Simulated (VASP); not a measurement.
# ZrSi15C15 (a cell with a defect): single point with PBE

System: ZrSi15C15 (a cell with a defect).

```xyz
31
Lattice="-4.3797 4.3797 -4.3797 4.3797 4.3797 4.3797 4.3797 -4.3797 -4.3797" Properties=species:S:1:pos:R:3 pbc="T T T"
Si    3.0273   -3.0517   -3.0314
Si    3.2893   -1.1117   -1.1018
Si    3.2886    1.1036    1.1130
Si    3.2332    3.1920    3.2478
Si    1.0977   -1.1116   -3.2936
Si    1.1203    3.2940    1.1152
Si    5.4859    1.0955   -1.1104
Si   -1.1173    1.1037   -3.2929
Si   -1.1194    3.2940   -1.1241
Si    3.2726    1.1119   -3.2765
Si    3.2792    3.2630   -1.1228
Si   -3.2525    3.1927   -3.2377
Si    1.1063    1.0956   -5.4902
Si    1.1186    3.2629   -3.2833
Si    1.0969    5.4758   -1.1012
Zr    0.9901    0.9833   -0.9943
C     4.4310   -2.1950   -2.1860
C     4.3923    0.0059   -0.0061
C     4.4110    2.1788    2.2014
C     2.1817   -2.1951   -4.4351
C     2.2751   -0.0816   -2.2791
C     2.2794    2.2734    0.0827
C     2.2100    4.4091    2.2191
C     0.0019    0.0061   -4.3965
C    -0.0871    2.2735   -2.2834
C     0.0008    4.3798   -0.0047
C     4.3791    2.1838   -2.2025
C    -2.2059    2.1789   -4.4153
C    -2.2232    4.4091   -2.2140
C     2.1984    2.1836   -4.3830
C     2.1801    4.3465   -2.1842
```

```yaml
Program: VASP 6.6.1
Task: single point
Functional: PBE
Potentials_or_basis: VASP PAW PBE potentials, release 64 (Si, Zr_sv, C)
Cutoff: 520 eV
k_mesh: 1 × 1 × 1
Occupations: fermi-dirac, width 0.01 eV
Spin: no spin polarisation
```

```
Pressure               : 4.7 GPa
Largest force          : 0.044 eV/Å
Band gap on the k mesh : 0.74 eV
```

Forces in eV/Å, atoms in the order of the input:
```
Si  -0.002  0.013  0.002
Si  -0.008  0.008 -0.002
Si  -0.009 -0.002 -0.009
Si   0.001  0.000 -0.005
Si   0.002  0.009  0.012
Si  -0.004 -0.009 -0.003
Si   0.001  0.004  0.004
Si   0.005 -0.001  0.011
Si   0.002 -0.011  0.002
Si  -0.004 -0.005  0.004
Si  -0.008 -0.005  0.000
Si   0.005 -0.001 -0.002
Si  -0.004  0.003  0.001
Si   0.000 -0.005  0.007
Si   0.007  0.000 -0.006
Zr  -0.015 -0.016  0.015
C   -0.006  0.002  0.008
C    0.005  0.000 -0.001
C    0.000 -0.006 -0.006
C   -0.007  0.001  0.001
C    0.023 -0.007 -0.030
C    0.029  0.029  0.015
C   -0.017 -0.003 -0.014
C   -0.002 -0.005  0.001
C   -0.011  0.021 -0.021
C   -0.001  0.005 -0.007
C   -0.012 -0.002 -0.005
C    0.011 -0.007  0.007
C    0.010 -0.001  0.014
C    0.009 -0.007  0.007
C    0.001 -0.003 -0.001
```

Stress tensor (GPa, compression positive):
```
 4.42  0.20 -1.73
 0.20  5.20 -0.20
-1.73 -0.20  4.42
```

Levels at points of the mesh, in eV from the valence-band top:
| k point | band 62 | band 63 | band 64 | band 65 | band 66 | band 67 | band 68 | band 69 | band 70 | band 71 |
| --- | --- | --- | --- | --- | --- | --- | --- | --- | --- | --- |
| (0.00, 0.00, 0.00) | -1.80 | -1.30 | -1.28 | -1.08 | 0.00 | 0.74 | 0.76 | 1.17 | 1.48 | 1.99 |

Wall time 66 s on 1 thread of AMD EPYC 7R43 64-Core Processor (Zen 3), on a shared host, peak memory 0.36 GiB.

Caveat: the k points lie up to 1.01 Å⁻¹ apart.
